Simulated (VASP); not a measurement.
# Ta in VASP: notebook

Runs on Ta. Level: PBE. Tasks: single point.

All numbers are computed with VASP 6.6.1; they aren't measurements. Logs are shortened: lines on timing, memory, paths and dates and some standing lists are left out, and cuts for length are marked.

## 1. The cell of the first run

The cell holds a slab with vacuum, 5 atoms: a = 2.875 Å, b = 2.875 Å, c = 25.391 Å, α = 90.00°, β = 90.00°, γ = 109.47°.

## 2. Single point, PBE

INCAR

```
SYSTEM = Ta
PREC = Accurate ; ENCUT = 520
EDIFF = 1E-6 ; ISMEAR = -1
SIGMA = 0.1 ; LREAL = .False.
LASPH = .True. ; NELM = 100
ALGO = Normal ; ISIF = 2
LWAVE = .False. ; LCHARG = .True.
LDIPOL = .True. ; IDIPOL = 3
DIPOL = 0.5 0.5 0.500 ; GGA = PE
LELF = .True. ; LVHAR = .True.
LVACPOTAV = .True. ; NBANDS = 36
```

KPOINTS

```
regular mesh
0
Gamma
  13 13 1
  0 0 0
```

POSCAR

```
Ta
1.0
    2.8752873616      0.0000000000      0.0000000000
   -0.9584291205      2.7108469216      0.0000000000
    0.0000000000      0.0000000000     25.3906000000
Ta
5
Direct
    0.0000000000      0.0000000000      0.3191703391
    0.5000000000      0.5000000000      0.4075846787
    0.0000000000      0.0000000000      0.5000000013
    0.5000000000      0.5000000000      0.5924153172
    0.0000000000      0.0000000000      0.6808296637
```

Potentials or basis: VASP PAW PBE potentials, release 64 (Ta_pv).

The run is started by

```bash
> cat potpaw_PBE.64/Ta_pv/POTCAR > POTCAR
> mpirun -np 1 vasp_std > vasp.out
```

OUTCAR:

```text
SYSTEM = Ta
   PREC = Accurate
   ENCUT = 520
   EDIFF = 1E-6
   ISMEAR = -1
   LREAL = .False.
   LASPH = .True.
   NELM = 100
   ISIF = 2
   GGA = PE

 ion  position               nearest neighbor table
   1  0.000  0.000  0.319-   2 2.79   2 2.79   2 3.25   2 3.25
   2  0.500  0.500  0.408-   1 2.79   1 2.79   3 2.87   3 2.87   1 3.25   1 3.25   3 3.32   3 3.32

   3  0.000  0.000  0.500-   4 2.87   4 2.87   2 2.87   2 2.87   4 3.32   4 3.32   2 3.32   2 3.32

   4  0.500  0.500  0.592-   5 2.79   5 2.79   3 2.87   3 2.87   5 3.25   5 3.25   3 3.32   3 3.32

   5  0.000  0.000  0.681-   4 2.79   4 2.79   4 3.25   4 3.25

  LATTYP: Found a base centered orthorhombic cell.
 ALAT       =     3.3200958644
 B/A-ratio  =     1.4142135624
 C/A-ratio  =     7.6475502627

  Lattice vectors:

 A1 = (   2.8752873616,   0.0000000000,   0.0000000000)
 A2 = (  -0.9584291205,   2.7108469216,   0.0000000000)
 A3 = (   0.0000000000,   0.0000000000,  25.3906000000)

Analysis of symmetry for initial positions (statically):
=====================================================================
 Subroutine PRICEL returns:
 Original cell was already a primitive cell.

 Routine SETGRP: Setting up the symmetry group for a
 base centered orthorhombic supercell.

 Subroutine GETGRP returns: Found  8 space group operations
 (whereof  8 operations were pure point group operations)
 out of a pool of  8 trial point group operations.

The static configuration has the point symmetry D_2h.

Analysis of symmetry for dynamics (positions and initial velocities):
=====================================================================
 Subroutine PRICEL returns:
 Original cell was already a primitive cell.

 Routine SETGRP: Setting up the symmetry group for a
 base centered orthorhombic supercell.

 Subroutine GETGRP returns: Found  8 space group operations
 (whereof  8 operations were pure point group operations)
 out of a pool of  8 trial point group operations.

The dynamic configuration has the point symmetry D_2h.

 Subroutine INISYM returns: Found  8 space group operations
 (whereof  8 operations are pure point group operations),
 and found     1 'primitive' translations

----------------------------------------------------------------------------------------

                                     Primitive cell

  volume of cell :     197.9061

  direct lattice vectors                    reciprocal lattice vectors
     2.875287362  0.000000000  0.000000000     0.347791325  0.122962802  0.000000000
    -0.958429120  2.710846922  0.000000000     0.000000000  0.368888406  0.000000000
     0.000000000  0.000000000 25.390600000     0.000000000  0.000000000  0.039384654

  length of vectors
     2.875287362  2.875287362 25.390600000     0.368888406  0.368888406  0.039384654

  position of ions in fractional coordinates (direct lattice)
     0.000000000  0.000000000  0.319170339
     0.500000000  0.500000000  0.407584679
     0.000000000  0.000000000  0.500000001
     0.500000000  0.500000000  0.592415317
     0.000000000  0.000000000  0.680829664

  ion indices of the primitive-cell ions
   primitive index   ion index
                 1           1
                 2           2
                 3           3
                 4           4
                 5           5

----------------------------------------------------------------------------------------

 KPOINTS: regular mesh

Automatic generation of k-mesh.
 Grid dimensions read from file:
 generate k-points for:   13   13    1

 Generating k-lattice:

  Cartesian coordinates                     Fractional coordinates (reciprocal lattice)
     0.026753179  0.009458677  0.000000000     0.076923077 -0.000000000  0.000000000
     0.000000000  0.028376031  0.000000000     0.000000000  0.076923077  0.000000000
     0.000000000  0.000000000  0.039384654     0.000000000  0.000000000  1.000000000

  Length of vectors
     0.028376031  0.028376031  0.039384654

  Shift w.r.t. Gamma in fractional coordinates (k-lattice)
     0.000000000  0.000000000  0.000000000

 Subroutine IBZKPT returns following result:
 ===========================================

 Found     49 irreducible k-points:

 Following reciprocal coordinates:
            Coordinates               Weight
  0.000000  0.000000  0.000000      1.000000
  0.076923  0.000000  0.000000      4.000000
  0.153846  0.000000  0.000000      4.000000
  0.230769  0.000000  0.000000      4.000000
  0.307692  0.000000  0.000000      4.000000
  0.384615  0.000000  0.000000      4.000000
[... 16 lines left out ...]
  0.384615  0.153846  0.000000      4.000000
  0.461538  0.153846  0.000000      4.000000
 [... further k-points ...]
   k-points           NKPTS =     49   k-points in BZ     NKDIM =     49   number of bands    NBANDS=     36
   number of dos      NEDOS =    301   number of ions     NIONS =      5
   total plane-waves  NPLWV = 110592
   dimension x,y,z NGX =    24 NGY =   24 NGZ =  192
   dimension x,y,z NGXF=    48 NGYF=   48 NGZF=  384
   ions per type =               5
   NGX,Y,Z   is equivalent  to a cutoff of  13.88, 13.88, 12.57 a.u.
   NGXF,Y,Z  is equivalent  to a cutoff of  27.75, 27.75, 25.14 a.u.
 SYSTEM =  Ta
   PREC   = accura    normal or accurate (medium, high low for compatibility)
   ISTART =      0    job   : 0-new  1-cont  2-samecut
   ICHARG =      2    charge: 1-file 2-atom 10-const
   ISPIN  =      1    spin polarized calculation?
   LNONCOLLINEAR =      F non collinear calculations
   LSORBIT =      F    spin-orbit coupling
   LASPH  =      T    aspherical Exc in radial PAW
   ENCUT  =  520.0 eV  38.22 Ry    6.18 a.u.   5.35  5.35 47.21*2*pi/ulx,y,z
   NELM   =    100;   NELMIN=  2; NELMDL= -5     # of ELM steps
   EDIFF  = 0.1E-05   stopping-criterion for ELM
   LREAL  =      F    real-space projection
   EDIFFG = 0.1E-04   stopping-criterion for IOM
   NSW    =      0    number of steps for IOM
   IBRION =     -1    ionic relax: 0-MD 1-quasi-New 2-CG
   NFREE  =      0    steps in history (QN), initial steepest desc. (CG)
   ISIF   =      2    stress and relaxation
   ISYM   =      2    0-nonsym 1-usesym 2-fastsym
   POTIM  = 0.5000    time-step for ionic-motion
   TEBEG  =    0.0;   TEEND  =   0.0 temperature during run
   PSTRESS=    0.0 pullay stress
   NELECT =      55.0000    total number of electrons
   NUPDOWN=      -1.0000    fix difference up-down
   EMIN   =  10.00;   EMAX   =-10.00  energy-range for DOS
   EFERMI =   0.00;   METHOD = LEGACY
   ISMEAR =    -1;   SIGMA  =   0.10  broadening in eV -4-tet -1-fermi 0-gaus
   EFERMI_NEDOS =   21; number of points for ismear=-14 and -15
   IALGO  =     38    algorithm
   IMIX   =      4    mixing-type and parameters
     AMIX     =   0.40;   BMIX     =  1.00
     AMIX_MAG =   1.60;   BMIX_MAG =  1.00
  volume/ion in A,a.u.               =      39.58       267.11
  Fermi-wavevector in a.u.,A,eV,Ry     =   1.068340  2.018869 15.529002  1.141349
  Thomas-Fermi vector in A             =   2.203985
   LORBIT       =      0    0 simple, 1 ext, 2 COOP (PROOUT), +10 PAW based schemes
   GGA     = PE    functional components
   LHFCALC =     F    Hartree Fock is set to
   AEXX    =    0.0000 exact exchange contribution
   IVDW    =     0    specifies the selected vdW correction
   LEPSILON=     F    determine dielectric tensor
   LRPA    =     F    only Hartree local field effects (RPA)
 non-spin polarized calculation
  energy-cutoff  :      520.00
  volume of cell :      197.91
 maximum number of plane-waves:      5372
 NGX is ok and might be reduce to    24

 dipolmoment           0.000000      0.000000     -0.000000 electrons x Angstroem

 number of electron      54.9999998 magnetization

 dipolmoment           0.000000      0.000000      0.000000 electrons x Angstroem

 Free energy of the ion-electron system (eV)
  ---------------------------------------------------
  ext. energy  EPLUGINS =         0.00000000
  ---------------------------------------------------
  free energy    TOTEN  =       -56.87865195 eV

  energy without entropy =      -56.65389878  energy(sigma->0) =      -56.76627537

 E-fermi :   0.0875     XC(G=0):  -6.6580

 val. band max:        0.0824468017   @ k =   0.3846   0.2308   0.0000
 cond. band min:       0.0911765932   @ k =  -0.4615   0.0769   0.0000
 fundamental gap:      0.0087297914
 Fermi energy:         0.0874874910

 k-point     1 :       0.0000    0.0000    0.0000
  band No.  band energies     occupation
      1     -34.3115      2.00000
      2     -34.2530      2.00000
      3     -33.8509      2.00000
      4     -33.6254      2.00000
      5     -33.6215      2.00000
      6     -33.4475      2.00000
[... 28 lines left out ...]
     35       3.3332      0.00000
     36       3.3452      0.00000

 k-point     2 :       0.0769    0.0000    0.0000
  band No.  band energies     occupation
      1     -34.2966      2.00000
      2     -34.2449      2.00000
      3     -33.8625      2.00000
      4     -33.6640      2.00000
      5     -33.6364      2.00000
      6     -33.4610      2.00000
[... 28 lines left out ...]
     35       3.1686      0.00000
     36       3.5545      0.00000

 k-point     3 :       0.1538    0.0000    0.0000
  band No.  band energies     occupation
      1     -34.2558      2.00000
      2     -34.2239      2.00000
      3     -33.9049      2.00000
      4     -33.7767      2.00000
      5     -33.6968      2.00000
      6     -33.5135      2.00000
[... 28 lines left out ...]
     35       3.0392      0.00000
     36       3.1958      0.00000
[... 742 lines left out ...]
 k-point    23 :       0.3846    0.1538    0.0000
  band No.  band energies     occupation
      1     -34.2821      2.00000
      2     -34.2682      2.00000
      3     -34.1959      2.00000
      4     -34.1544      2.00000
      5     -33.9634      2.00000
      6     -33.8070      2.00000
[... 28 lines left out ...]
     35       3.9801      0.00000
     36       4.0552      0.00000

 k-point    24 :       0.4615    0.1538    0.0000
  band No.  band energies     occupation
      1     -34.3321      2.00000
      2     -34.3234      2.00000
      3     -34.2100      2.00000
      4     -34.1741      2.00000
      5     -34.0108      2.00000
      6     -33.8569      2.00000
[... 28 lines left out ...]
     35       3.9140      0.00000
     36       3.9459      0.00000

 [... further k-points ...]

------------------------ aborting loop because EDIFF is reached ----------------------------------------

  FORCE on cell =-STRESS in cart. coord.  units (eV):
  Direction    XX          YY          ZZ          XY          YZ          ZX
  --------------------------------------------------------------------------------------
  -------------------------------------------------------------------------------------
  Total       -2.2945624     -2.2494243      0.0285212      0.0638349      0.0000000      0.0000000
  in kB      -18.5759587    -18.2105366      0.2308973      0.5167848      0.0000000      0.0000000
  external PRESSURE =     -12.1851993 kB  Pullay stress =       0.0000000 kB

 VOLUME and BASIS-vectors are now :
 -----------------------------------------------------------------------------
  energy-cutoff  :      520.00
  volume of cell :      197.91
      direct lattice vectors                 reciprocal lattice vectors
     2.875287362  0.000000000  0.000000000     0.347791325  0.122962802  0.000000000
    -0.958429120  2.710846922  0.000000000     0.000000000  0.368888406  0.000000000
     0.000000000  0.000000000 25.390600000     0.000000000  0.000000000  0.039384654

 POSITION                                       TOTAL-FORCE (eV/Angst)
 -----------------------------------------------------------------------------------
      0.00000      0.00000      8.10393         0.000000     -0.000000     -0.005340
      0.95843      1.35542     10.34882        -0.000000     -0.000000     -0.004467
      0.00000      0.00000     12.69530         0.000000      0.000000      0.000000
      0.95843      1.35542     15.04178        -0.000000      0.000000      0.004467
      0.00000      0.00000     17.28667         0.000000      0.000000      0.005340
 -----------------------------------------------------------------------------------
    total drift:                                0.000000     -0.000000      0.000002

  FREE ENERGIE OF THE ION-ELECTRON SYSTEM (eV)
  ---------------------------------------------------
  free  energy   TOTEN  =       -56.8786519545 eV

  energy  without entropy=      -56.6538987771  energy(sigma->0) =      -56.76627537

 vacuum level on the upper side and lower side of the slab         4.807         4.807
```

Run time: 15 min. Hardware: 1 thread of AMD EPYC 7R13, shared host; peak memory 0.46 GiB.

What came out:

```
Free energy            : -56.8787 eV
Largest force          : 0.005 eV/Å
Band gap on the k mesh : zero (an odd number of electrons rules out a gap without spin polarisation)
```

Forces in eV/Å, atoms in the order of the input:
```
Ta   0.000  0.000 -0.005
Ta   0.000  0.000 -0.004
Ta   0.000  0.000  0.000
Ta   0.000  0.000  0.004
Ta   0.000  0.000  0.005
```

Levels at points of the mesh, in eV from the Fermi level:
| k point | band 24 | band 25 | band 26 | band 27 | band 28 | band 29 | band 30 | band 31 |
| --- | --- | --- | --- | --- | --- | --- | --- | --- |
| (0.00, 0.00, 0.00) | -0.44 | -0.36 | 0.05 | 0.40 | 0.47 | 0.56 | 0.85 | 0.85 |

Caveat: spin-orbit coupling is left out, which moves the levels of the heavy elements.

## 3. Single point, PBE

INCAR

```
SYSTEM = Ta
ALGO = Normal
EDIFF = 1E-7
ENCUT = 520
GGA = PE
ISIF = 2
ISMEAR = -1
LASPH = .True.
LCHARG = .False.
LREAL = .False.
LWAVE = .False.
NBANDS = 36
NELM = 60
PREC = Accurate
SIGMA = 0.1
```

KPOINTS

```
k-points
0
Gamma
  13 13 1
  0 0 0
```

POSCAR is that of step 2.

Potentials or basis: VASP PAW PBE potentials, release 64 (Ta_pv).

The run is started by

```bash
> cat potpaw_PBE.64/Ta_pv/POTCAR > POTCAR
> mpirun -np 1 vasp_std > vasp.out
```

Wall time 17 min (1 thread of AMD EPYC 7R13, shared host); peak memory 0.47 GiB.

The run converged. Its results:

- Free energy: -56.8787 eV
- Largest force: 0.005 eV/Å
- Band gap on the k mesh: zero (an odd number of electrons rules out a gap without spin polarisation)

Forces on the atoms (eV/Å):
```
Ta   0.000  0.000 -0.005
Ta   0.000  0.000 -0.004
Ta   0.000  0.000  0.000
Ta   0.000  0.000  0.004
Ta   0.000  0.000  0.005
```

Levels at points of the mesh, in eV from the Fermi level:
| k point | band 25 | band 26 | band 27 | band 28 | band 29 | band 30 |
| --- | --- | --- | --- | --- | --- | --- |
| (0.00, 0.00, 0.00) | -0.36 | 0.05 | 0.40 | 0.47 | 0.56 | 0.85 |

Caveat: there is no dipole correction, which matters where the two faces differ; spin-orbit coupling is left out, which moves the levels of the heavy elements.
